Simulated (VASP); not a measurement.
Wanted: the native input for a VASP 6.6.1 run.

```
Task                   : single point
Functional             : PBE
Potentials or basis    : VASP PAW PBE potentials, release 64 (Cu, O)
Cutoff                 : 600 eV
k mesh                 : 6 × 6 × 6
Occupations            : gaussian, width 0.1 eV
Spin                   : no spin polarisation
Dipole correction      : no
Further INCAR settings : ALGO = Normal; EDIFF = 1e-06; NBANDS = 37
```

The structure of Cu2O lies in POSCAR:

```
Cu2O
1.0
   -1.8624364843      1.8624364843      5.3016245812
    1.8624364843     -1.8624364843      5.3016245812
    1.8624364843      1.8624364843     -5.3016245812
Cu O
4 2
Direct
    0.2809271929      0.2809271929      0.0000000000
    1.0309271929      0.5309271929      0.5000000000
    0.4690728071     -0.0309271929      0.5000000000
    0.7190728071      0.7190728071      0.0000000000
    0.0000000000      0.0000000000      0.0000000000
    0.7500000000      0.2500000000      0.5000000000
```

These files were run (other wordings do the same):

INCAR

```
  PREC = Accurate
  ENCUT = 600
  EDIFF = 1E-6
  ISMEAR = 0
  SIGMA = 0.1
  LREAL = False
  LASPH = True
  NELM = 120
  ALGO = Normal
  ISIF = 2
  LWAVE = False
  LCHARG = False
  GGA = PE
  NBANDS = 37
  GGA_COMPAT = False
```

KPOINTS

```
Automatic mesh
0
Gamma
  6 6 6
```

Potentials or basis: VASP PAW PBE potentials, release 64 (Cu, O).

Command:

```console
$ cat potpaw_PBE.64/Cu/POTCAR potpaw_PBE.64/O/POTCAR > POTCAR
$ mpirun -np 1 vasp_std > vasp.out
```

Results of the run:

* Pressure: 0.8 GPa
* Largest force: 0.013 eV/Å
* Band gap on the k mesh: 0.15 eV (least direct gap 1.03 eV)

Caveat: semilocal functionals underestimate gaps, and a narrow one can read as zero.

It took 5.2 min on 1 thread of Oxide Virtual Turin-like Processor, on a shared host, peak memory 0.31 GiB.
